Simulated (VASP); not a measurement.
BAs:

```
CELL_PARAMETERS angstrom
0.00000 2.39187 2.39187
2.39187 0.00000 2.39187
2.39187 2.39187 0.00000
ATOMIC_POSITIONS crystal
B 0.00000 0.00000 0.00000
As 0.25000 0.25000 0.25000
```

Base run:

```yaml
Program: VASP 6.6.1
Functional: r2SCAN
Potentials_or_basis: VASP PAW PBE potentials, release 64 (B, As)
Cutoff: 550 eV
k_mesh: 8 × 8 × 8
Occupations: gaussian, width 0.01 eV
Spin: no spin polarisation
```

Its results: band gap on the k mesh 1.39 eV (least direct gap 3.44 eV); pressure 0.3 GPa.

The run is repeated on the same cell with these changes: functional from r2SCAN to HSE06; cutoff from 550 eV to 420 eV; k mesh from 8 × 8 × 8 to 6 × 6 × 6. What comes out?

Band gap on the k mesh 1.95 eV (least direct gap 4.11 eV); pressure -1.2 GPa.

Several settings changed at once.

Caveats: the PAW data sets were made with another functional, which shifts forces and pressure a little.

A k mesh can miss the band edges.

Wall times with 2 atoms in the input: r2SCAN single point, 62 s; HSE06 single point, 12 min. They ran on one MPI rank of Intel Xeon (Emerald Rapids). Launch command: `mpirun -np 1 vasp_std > vasp.out`. Each time covers all that its run computed. The hosts were shared, so the times are rough.
